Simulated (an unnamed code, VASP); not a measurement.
## One calculation of Sc5Al, two programs

```
Sc Al
1.0
     5.59123    0.00000    0.00000
    -2.79562    4.84215    0.00000
     0.00000    0.00000    5.06475
Sc Al
5 1
Direct
  0.00000 0.68504 0.00000
  0.68504 0.00000 0.00000
  0.31496 0.31496 0.00000
  0.33333 0.66667 0.50000
  0.66667 0.33333 0.50000
  0.00000 0.00000 0.50000
```

Alike in both runs: functional PBE; k mesh 12 × 12 × 8; occupations gaussian, width 0.1 eV; no spin polarisation.

The unnamed code relaxed the structure, and its values are those at the end. VASP's run is a single point on that final structure, the one shown.

|  | VASP | unnamed code |
| --- | --- | --- |
| version | VASP 6.6.1 | unnamed code |
| potentials or method | VASP PAW PBE potentials, release 64 (Sc_sv, Al) | scalar-relativistic, plane waves, PAW |
| plane-wave cutoff (eV) | 520 | 420 |
| valence electrons in the cell | 58 | 58 |

|  | VASP | unnamed code | unnamed code less VASP |
| --- | --- | --- | --- |
| gap on the k mesh at the Fermi level (eV) | none | none | - |
| pressure (GPa) | 0.0 | 0.0 | -0.05 |

A gap of «none» marks a metal or a gap that the smearing closes.

Time and hardware:

- unnamed code: 11 s of wall time on 4 threads of an Intel Xeon 6975P-C (Granite Rapids), started by `dft run input.yaml --threads 4 --pin off --max-ram 8192MiB --backend cpu --events-out ev --progress --plain --runs-dir out`.

Each time is that of a single run on a host shared with other jobs, which can slow it. The unnamed code's time covers its whole relaxation, of 2 steps. The unnamed code was a development build.
